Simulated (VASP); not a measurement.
# Ga2SiS (Pmmm) in VASP: further runs

Runs on Ga2SiS. Level: PBE. Tasks: relaxation of cell and atoms, single point.

Everything below comes from runs of VASP 6.6.1. Logs are shortened: lines on timing, memory, paths and dates and some standing lists are left out, and cuts for length are marked.

## (1) The cell of the first run

It takes space group Pmmm (No. 47, orthorhombic). Conventional cell: a = 3.696 Å, b = 4.336 Å, c = 4.962 Å, α = 90.00°, β = 90.00°, γ = 90.00°. Within 2.5 Å of Ga (site symmetry m2m) lie 2 Ga at 1.90 to 2.44 Å. Within 2.5 Å of Si (site symmetry mmm) lie 2 S at 1.85 Å. S (site symmetry mmm) has 2 Si at 1.85 Å within 2.5 Å.

The cell was generated, and may not be a known phase.

## (2) Relaxation of cell and atoms, PBE

INCAR

```
SYSTEM = Ga2SiS
  ALGO = Normal
  EDIFF = 1E-7
  EDIFFG = -0.08
  ENCUT = 500
  GGA = PE
  GGA_COMPAT = .FALSE.
  IBRION = 2
  ISIF = 3
  ISMEAR = 0
  LASPH = .TRUE.
  LCHARG = .FALSE.
  LREAL = .FALSE.
  LWAVE = .FALSE.
  NELM = 120
  NELMIN = 4
  NSW = 36
  PREC = Accurate
  SIGMA = 0.15
```

KPOINTS

```
k-points
0
G
  4 3 3
  0 0 0
```

POSCAR

```
Ga2SiS
1.0
    3.6955338500      0.0000000000      0.0000000000
    0.0000000000      4.3362967500      0.0000000000
    0.0000000000      0.0000000000      4.9620110900
Ga Si S
2 1 1
Direct
    0.0000000000      0.7186180800      0.0000000000
    0.0000000000      0.2813819200      0.0000000000
    0.5000000000      0.5000000000      0.5000000000
    0.0000000000      0.5000000000      0.5000000000
```

Potentials or basis: VASP PAW PBE potentials, release 64 (Ga_d, Si, S).

The run is started by

```console
cat potpaw_PBE.64/Ga_d/POTCAR potpaw_PBE.64/Si/POTCAR potpaw_PBE.64/S/POTCAR > POTCAR
mpirun -np 1 vasp_std > vasp.out
```

OUTCAR:

```text
SYSTEM = Ga2SiS
   EDIFF = 1E-7
   EDIFFG = -0.08
   ENCUT = 500
   GGA = PE
   IBRION = 2
   ISIF = 3
   ISMEAR = 0
   LASPH = .TRUE.
   LREAL = .FALSE.
   NELM = 120
   NELMIN = 4
   NSW = 36
   PREC = Accurate

 ion  position               nearest neighbor table
   1  0.000  0.719  0.000-   2 1.90   2 2.44   4 2.66   4 2.66
   2  0.000  0.281  0.000-   1 1.90   1 2.44   4 2.66   4 2.66
   3  0.500  0.500  0.500-   4 1.85   4 1.85
   4  0.000  0.500  0.500-   3 1.85   3 1.85   1 2.66   1 2.66   2 2.66   2 2.66

  LATTYP: Found a simple orthorhombic cell.
 ALAT       =     3.6955338500
 B/A-ratio  =     1.1733884537
 C/A-ratio  =     1.3427048138

  Lattice vectors:

 A1 = (   3.6955338500,   0.0000000000,   0.0000000000)
 A2 = (   0.0000000000,   4.3362967500,   0.0000000000)
 A3 = (   0.0000000000,   0.0000000000,   4.9620110900)

Analysis of symmetry for initial positions (statically):
=====================================================================
 Subroutine PRICEL returns:
 Original cell was already a primitive cell.

 Routine SETGRP: Setting up the symmetry group for a
 simple orthorhombic supercell.

 Subroutine GETGRP returns: Found  8 space group operations
 (whereof  8 operations were pure point group operations)
 out of a pool of  8 trial point group operations.

The static configuration has the point symmetry D_2h.

Analysis of symmetry for dynamics (positions and initial velocities):
=====================================================================
 Subroutine PRICEL returns:
 Original cell was already a primitive cell.

 Routine SETGRP: Setting up the symmetry group for a
 simple orthorhombic supercell.

 Subroutine GETGRP returns: Found  8 space group operations
 (whereof  8 operations were pure point group operations)
 out of a pool of  8 trial point group operations.

The dynamic configuration has the point symmetry D_2h.

 Subroutine INISYM returns: Found  8 space group operations
 (whereof  8 operations are pure point group operations),
 and found     1 'primitive' translations

----------------------------------------------------------------------------------------

                                     Primitive cell

  volume of cell :      79.5159

  direct lattice vectors                    reciprocal lattice vectors
     3.695533850  0.000000000  0.000000000     0.270596899  0.000000000  0.000000000
     0.000000000  4.336296750  0.000000000     0.000000000  0.230611524  0.000000000
     0.000000000  0.000000000  4.962011090     0.000000000  0.000000000  0.201531190

  length of vectors
     3.695533850  4.336296750  4.962011090     0.270596899  0.230611524  0.201531190

  position of ions in fractional coordinates (direct lattice)
     0.000000000  0.718618080  0.000000000
     0.000000000  0.281381920  0.000000000
     0.500000000  0.500000000  0.500000000
     0.000000000  0.500000000  0.500000000

  ion indices of the primitive-cell ions
   primitive index   ion index
                 1           1
                 2           2
                 3           3
                 4           4

----------------------------------------------------------------------------------------

 KPOINTS: k-points

Automatic generation of k-mesh.
 Grid dimensions read from file:
 generate k-points for:    4    3    3

 Generating k-lattice:

  Cartesian coordinates                     Fractional coordinates (reciprocal lattice)
     0.067649225  0.000000000  0.000000000     0.250000000  0.000000000  0.000000000
     0.000000000  0.076870508  0.000000000     0.000000000  0.333333333  0.000000000
     0.000000000  0.000000000  0.067177063     0.000000000  0.000000000  0.333333333

  Length of vectors
     0.067649225  0.076870508  0.067177063

  Shift w.r.t. Gamma in fractional coordinates (k-lattice)
     0.000000000  0.000000000  0.000000000

 Subroutine IBZKPT returns following result:
 ===========================================

 Found     12 irreducible k-points:

 Following reciprocal coordinates:
            Coordinates               Weight
  0.000000  0.000000  0.000000      1.000000
  0.250000  0.000000  0.000000      2.000000
  0.500000  0.000000  0.000000      1.000000
  0.000000  0.333333  0.000000      2.000000
  0.250000  0.333333  0.000000      4.000000
  0.500000  0.333333  0.000000      2.000000
  0.000000  0.000000  0.333333      2.000000
  0.250000  0.000000  0.333333      4.000000
  0.500000  0.000000  0.333333      2.000000
  0.000000  0.333333  0.333333      4.000000
  0.250000  0.333333  0.333333      8.000000
  0.500000  0.333333  0.333333      4.000000
   k-points           NKPTS =     12   k-points in BZ     NKDIM =     12   number of bands    NBANDS=     22
   number of dos      NEDOS =    301   number of ions     NIONS =      4
   total plane-waves  NPLWV =  32256
   dimension x,y,z NGX =    28 NGY =   32 NGZ =   36
   dimension x,y,z NGXF=    56 NGYF=   64 NGZF=   72
   ions per type =               2   1   1
   NGX,Y,Z   is equivalent  to a cutoff of  12.60, 12.27, 12.06 a.u.
   NGXF,Y,Z  is equivalent  to a cutoff of  25.19, 24.54, 24.12 a.u.
 SYSTEM =  Ga2SiS
   PREC   = accura    normal or accurate (medium, high low for compatibility)
   ISTART =      0    job   : 0-new  1-cont  2-samecut
   ICHARG =      2    charge: 1-file 2-atom 10-const
   ISPIN  =      1    spin polarized calculation?
   LNONCOLLINEAR =      F non collinear calculations
   LSORBIT =      F    spin-orbit coupling
   LASPH  =      T    aspherical Exc in radial PAW
   ENCUT  =  500.0 eV  36.75 Ry    6.06 a.u.   6.74  7.91  9.05*2*pi/ulx,y,z
   NELM   =    120;   NELMIN=  4; NELMDL= -5     # of ELM steps
   EDIFF  = 0.1E-06   stopping-criterion for ELM
   LREAL  =      F    real-space projection
   EDIFFG = -.8E-01   stopping-criterion for IOM
   NSW    =     36    number of steps for IOM
   IBRION =      2    ionic relax: 0-MD 1-quasi-New 2-CG
   NFREE  =      1    steps in history (QN), initial steepest desc. (CG)
   ISIF   =      3    stress and relaxation
   ISYM   =      2    0-nonsym 1-usesym 2-fastsym
   POTIM  = 0.5000    time-step for ionic-motion
   TEBEG  =    0.0;   TEEND  =   0.0 temperature during run
   PSTRESS=    0.0 pullay stress
   NELECT =      36.0000    total number of electrons
   NUPDOWN=      -1.0000    fix difference up-down
   EMIN   =  10.00;   EMAX   =-10.00  energy-range for DOS
   EFERMI =   0.00;   METHOD = LEGACY
   ISMEAR =     0;   SIGMA  =   0.15  broadening in eV -4-tet -1-fermi 0-gaus
   EFERMI_NEDOS =   21; number of points for ismear=-14 and -15
   IALGO  =     38    algorithm
   IMIX   =      4    mixing-type and parameters
     AMIX     =   0.40;   BMIX     =  1.00
     AMIX_MAG =   1.60;   BMIX_MAG =  1.00
  volume/ion in A,a.u.               =      19.88       134.15
  Fermi-wavevector in a.u.,A,eV,Ry     =   1.257065  2.375508 21.500091  1.580212
  Thomas-Fermi vector in A             =   2.390742
   LORBIT       =      0    0 simple, 1 ext, 2 COOP (PROOUT), +10 PAW based schemes
   GGA     = PE    functional components
   LHFCALC =     F    Hartree Fock is set to
   AEXX    =    0.0000 exact exchange contribution
   IVDW    =     0    specifies the selected vdW correction
   LEPSILON=     F    determine dielectric tensor
   LRPA    =     F    only Hartree local field effects (RPA)
 conjugate gradient relaxation of ions
 non-spin polarized calculation
 Gauss-broadening in eV      SIGMA  =   0.15
  energy-cutoff  :      500.00
  volume of cell :       79.52
 maximum number of plane-waves:      2026
 NGX is ok and might be reduce to    28

--------------------------------------- Ionic step        1  -------------------------------------------

 number of electron      35.9999996 magnetization

 Free energy of the ion-electron system (eV)
  ---------------------------------------------------
  ext. energy  EPLUGINS =         0.00000000
  ---------------------------------------------------
  free energy    TOTEN  =        -7.86003759 eV

  energy without entropy =       -7.83591892  energy(sigma->0) =       -7.84797825

 E-fermi :   5.6795     XC(G=0):  -9.8370

 val. band max:        5.6232257455   @ k =   0.2500   0.0000   0.3333
 cond. band min:       5.7087506339   @ k =   0.2500   0.3333   0.0000
 fundamental gap:      0.0855248883
 Fermi energy:         5.6794543222

 k-point     1 :       0.0000    0.0000    0.0000
  band No.  band energies     occupation
      1     -11.8609      2.00000
      2     -11.4385      2.00000
      3     -10.7474      2.00000
      4     -10.6169      2.00000
      5     -10.0833      2.00000
      6     -10.0117      2.00000
[... 14 lines left out ...]
     21       8.6020      0.00000
     22       9.2045      0.00000
[... 371 lines left out ...]
 POSITION                                       TOTAL-FORCE (eV/Angst)
 -----------------------------------------------------------------------------------
      0.00000      3.75400      0.00000        -0.000000     -6.440304      0.000000
      4.26045      1.04139      0.00000         0.000000      6.440304      0.000000
      2.13022      2.39769      2.50952        -0.000000      0.000000      0.000000
      0.00000      2.39769      2.50952        -0.000000      0.000000      0.000000
 -----------------------------------------------------------------------------------
    total drift:                                0.000000     -0.000000     -0.000000

  FREE ENERGIE OF THE ION-ELECTRON SYSTEM (eV)
  ---------------------------------------------------
  free  energy   TOTEN  =       -11.7282484099 eV

  energy  without entropy=      -11.6999714889  energy(sigma->0) =      -11.71410995

[... ionic steps 4 to 10 ...]

--------------------------------------- Ionic step       11  -------------------------------------------

 number of electron      35.9999983 magnetization

------------------------ aborting loop because EDIFF is reached ----------------------------------------

  FORCE on cell =-STRESS in cart. coord.  units (eV):
  Direction    XX          YY          ZZ          XY          YZ          ZX
  --------------------------------------------------------------------------------------
  -------------------------------------------------------------------------------------
  Total       -0.1966524      0.0375429      0.1672421     -0.0000000      0.0000000      0.0000000
  in kB       -2.4852669      0.4744624      2.1135829     -0.0000000      0.0000000      0.0000000
  external PRESSURE =       0.0342595 kB  Pullay stress =       0.0000000 kB

 VOLUME and BASIS-vectors are now :
 -----------------------------------------------------------------------------
  energy-cutoff  :      500.00
  volume of cell :      126.78
      direct lattice vectors                 reciprocal lattice vectors
     4.458267661  0.000000000  0.000000000     0.224302369 -0.000000000  0.000000000
     0.000000000  5.338455716  0.000000000    -0.000000000  0.187320089  0.000000000
     0.000000000  0.000000000  5.326660571     0.000000000  0.000000000  0.187734883
[... 39 lines left out ...]
 POSITION                                       TOTAL-FORCE (eV/Angst)
 -----------------------------------------------------------------------------------
      0.00000      3.94225      0.00000         0.000000      0.127542      0.000000
      0.00000      1.40547      0.00000        -0.000000     -0.127542     -0.000000
      2.22724      2.67386      2.67272        -0.000000     -0.000000      0.000000
      0.00000      2.67386      2.67272        -0.000000     -0.000000      0.000000
 -----------------------------------------------------------------------------------
    total drift:                               -0.000000      0.000000     -0.000000

  FREE ENERGIE OF THE ION-ELECTRON SYSTEM (eV)
  ---------------------------------------------------
  free  energy   TOTEN  =       -13.1587353192 eV

  energy  without entropy=      -13.1401024199  energy(sigma->0) =      -13.14941887

--------------------------------------- Ionic step       13  -------------------------------------------

 number of electron      35.9999979 magnetization

 Free energy of the ion-electron system (eV)
  ---------------------------------------------------
  ext. energy  EPLUGINS =         0.00000000
  ---------------------------------------------------
  free energy    TOTEN  =       -13.15997680 eV

  energy without entropy =      -13.14086890  energy(sigma->0) =      -13.15042285

 E-fermi :   1.9078     XC(G=0):  -7.8320

 val. band max:        1.8123934649   @ k =   0.5000   0.0000   0.3333
 cond. band min:       1.9226051007   @ k =   0.5000   0.3333   0.0000
 fundamental gap:      0.1102116358
 Fermi energy:         1.9077594823

 k-point     1 :       0.0000    0.0000    0.0000
  band No.  band energies     occupation
      1     -12.9203      2.00000
      2     -12.8296      2.00000
      3     -12.7790      2.00000
      4     -12.7532      2.00000
      5     -12.7403      2.00000
      6     -12.7158      2.00000
[... 14 lines left out ...]
     21       4.2709      0.00000
     22       5.3015      0.00000
[... 295 lines left out ...]
 POSITION                                       TOTAL-FORCE (eV/Angst)
 -----------------------------------------------------------------------------------
      0.00000      3.94292      0.00000         0.000000      0.039522      0.000000
      0.00000      1.39647      0.00000        -0.000000     -0.039522      0.000000
      2.22501      2.66969      2.66929         0.000000      0.000000      0.000000
      0.00000      2.66969      2.66929         0.000000      0.000000      0.000000
 -----------------------------------------------------------------------------------
    total drift:                               -0.000000     -0.000000     -0.000000

  FREE ENERGIE OF THE ION-ELECTRON SYSTEM (eV)
  ---------------------------------------------------
  free  energy   TOTEN  =       -13.1599768015 eV

  energy  without entropy=      -13.1408689011  energy(sigma->0) =      -13.15042285

 reached required accuracy - stopping structural energy minimisation
```

Run time: 6.3 min. Hardware: 1 thread of Intel Xeon 8259CL, shared host; peak memory 0.19 GiB.

What came out:

```
Free energy                           : -13.1600 eV
Relaxed volume                        : 31.71 Å³/atom
Relaxed cell                          : a = 4.450 Å, b = 5.339 Å, c = 5.339 Å, α = 90.00°, β = 90.00°, γ = 90.00°
Space group after relaxing (to 0.1 Å) : Pmmm (No. 47)
Energy gained by relaxing             : 1325.0 meV/atom
Ionic steps                           : 13
Pressure after relaxing               : 0.0 GPa
Largest force after relaxing          : 0.040 eV/Å
Band gap on the k mesh                : zero (bands 18 and 19 overlap by 1.99 eV)
```

Forces in eV/Å, atoms in the order of the input:
```
Ga   0.000  0.040  0.000
Ga   0.000 -0.040  0.000
Si   0.000  0.000  0.000
S    0.000  0.000  0.000
```

The path:
| step | energy change (eV) | largest force (eV/Å) | pressure (GPa) | volume (Å³) |
| --- | --- | --- | --- | --- |
| 1 | 0.0000 | 11.1674 | 39.24 | 79.52 |
| 2 | 1.7512 | 21.7374 | 8.62 | 146.16 |
| 3 | -3.8682 | 6.4403 | 8.30 | 102.54 |
| 4 | -3.9085 | 6.1384 | 8.97 | 101.25 |
| 5 | -4.9243 | 0.1840 | -2.21 | 134.46 |
| 6 | -5.0744 | 1.1735 | -0.85 | 121.60 |
| 7 | -5.2316 | 0.5809 | 0.88 | 118.22 |
| 8 | -5.2362 | 0.4679 | 1.29 | 117.56 |
| 9 | -5.2732 | 0.1448 | 0.77 | 120.49 |
| 10 | -5.2865 | 0.2340 | 0.29 | 124.05 |
| 11 | -5.2983 | 0.1441 | 0.00 | 126.78 |
| 12 | -5.2987 | 0.1275 | -0.06 | 127.34 |
| 13 | -5.2999 | 0.0395 | 0.00 | 126.85 |

Final structure:
```yaml
crystal:
  lattice:
    - [4.45003, 0.00000, 0.00000]
    - [0.00000, 5.33939, 0.00000]
    - [0.00000, 0.00000, 5.33857]
  atoms:
    - { symbol: Ga, position: [0.00000, 0.73846, 0.00000] }
    - { symbol: Ga, position: [0.00000, 0.26154, 0.00000] }
    - { symbol: Si, position: [0.50000, 0.50000, 0.50000] }
    - { symbol: S, position: [0.00000, 0.50000, 0.50000] }
```

Caveat: the k points lie up to 0.39 Å⁻¹ apart in the final cell, too coarse for converged energies and pressures of a metal; the volume moved by over 15 % at a fixed basis, so the end points are rough; the relaxation stopped at a loose force limit of 0.08 eV/Å, so its end isn't a converged minimum.

## (3) Single point, PBE

This run uses another cell than the first one, of 32.47 Å³/atom.

INCAR

```
SYSTEM = Ga2SiS
ALGO = Normal
EDIFF = 1E-6
ENCUT = 500
GGA = PE
GGA_COMPAT = .FALSE.
ISIF = 2
ISMEAR = 0
LASPH = .TRUE.
LCHARG = .FALSE.
LREAL = .FALSE.
LWAVE = .FALSE.
NBANDS = 26
NELM = 120
PREC = Accurate
SIGMA = 0.15
```

KPOINTS is that of step 2.

POSCAR

```
Ga2SiS
1.0
    4.4579247921      0.0000000000      0.0000000000
    0.0000000000      5.3680194574      0.0000000000
    0.0000000000      0.0000000000      5.4278381025
Ga Si S
2 1 1
Direct
    0.0000000000      0.7385359482      0.0000000000
    0.0000000000      0.2614640518      0.0000000000
    0.5000000000      0.5000000000      0.5000000000
    0.0000000000      0.5000000000      0.5000000000
```

Potentials or basis: VASP PAW PBE potentials, release 64 (Ga_d, Si, S).

The run is started by

```console
cat potpaw_PBE.64/Ga_d/POTCAR potpaw_PBE.64/Si/POTCAR potpaw_PBE.64/S/POTCAR > POTCAR
mpirun -np 1 vasp_std > vasp.out
```

Wall time 35 s (1 thread of Intel Xeon (Emerald Rapids), shared host); peak memory 0.24 GiB.

Results (log left out):

```yaml
Free_energy: -13.1920 eV
Pressure: -0.4 GPa
Largest_force: 0.027 eV/Å
Band_gap_on_the_k_mesh: zero (bands 18 and 19 overlap by 2.06 eV)
```

Forces in eV/Å, atoms in the order of the input:
```
Ga   0.000 -0.027  0.000
Ga   0.000  0.027  0.000
Si   0.000  0.000  0.000
S    0.000  0.000  0.000
```

Stress tensor (GPa, compression positive):
```
-0.15  0.00  0.00
 0.00 -0.40  0.00
 0.00  0.00 -0.66
```

Levels at points of the mesh, in eV from the Fermi level:
```tsv
k point	band 14	band 15	band 16	band 17	band 18	band 19	band 20	band 21	band 22	band 23
(0.00, 0.00, 0.00)	-4.66	-4.62	-4.28	-1.19	-0.91	1.87	2.12	2.34	3.05	3.22
(0.50, 0.00, 0.00)	-4.14	-3.70	-0.84	-0.79	-0.54	-0.34	-0.30	1.61	3.38	3.52
```

Caveat: the k points lie up to 0.39 Å⁻¹ apart, too coarse for converged energies and pressures of a metal.

(Part 1 of 2 ends here.)

The gap in the log of VASP goes by the Fermi energy; the results here count the filled bands.